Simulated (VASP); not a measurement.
A run of VASP 6.6.1 is set up as follows.

Contents of POSCAR:

```
BaZrO3
1.0
    4.2049109300      0.0000000000      0.0000000000
    0.0000000000      4.2049109300      0.0000000000
    0.0000000000      0.0000000000      4.2049109300
Ba Zr O
1 1 3
Direct
    0.0000000000      0.0000000000      0.0000000000
    0.5000000000      0.5000000000      0.5000000000
    0.0000000000      0.5000000000      0.5000000000
    0.5000000000      0.0000000000      0.5000000000
    0.5000000000      0.5000000000      0.0000000000
```

Contents of INCAR.step1:

```
ALGO = Normal ; EDIFF = 1E-4
ENCUT = 520 ; GGA = PE
ISMEAR = -1 ; LASPH = True
LCHARG = False ; LREAL = False
LWAVE = True ; NELM = 80
PREC = Accurate ; SIGMA = 0.02
```

Contents of INCAR.step2:

```
ALGO = Normal ; EDIFF = 1E-6
EDIFFG = -0.01 ; ENCUT = 520
IBRION = 2 ; ISIF = 2
ISMEAR = -1 ; ISTART = 1
LASPH = True ; LCHARG = False
LMIXTAU = True ; LREAL = False
LWAVE = False ; METAGGA = R2SCAN
NELM = 80 ; NSW = 50
PREC = Accurate ; SIGMA = 0.02
```

File KPOINTS:

```
k-points
0
Gamma
  8 8 8
```

Potentials or basis: VASP PAW PBE potentials, release 64 (Ba_sv, Zr_sv, O).

Launch:

```bash
$ cat potpaw_PBE.64/Ba_sv/POTCAR potpaw_PBE.64/Zr_sv/POTCAR potpaw_PBE.64/O/POTCAR > POTCAR
$ cp INCAR.step1 INCAR
$ mpirun -np 1 vasp_std > vasp.out
$ cp INCAR.step2 INCAR
$ mpirun -np 1 vasp_std > vasp.out
```

(1) Predict the band gap on the k mesh.

## Answers

(1) 3.68 eV (least direct gap 3.93 eV).

Caveat: the relaxation stopped at its first step, so nothing moved; spin-orbit coupling is left out, which moves the levels of the heavy elements.

The r2SCAN relaxation behind this (5 atoms in its input) took 4.6 min of wall time on one MPI rank of virtual AMD Turin. The host was shared with other jobs, which can slow a run.
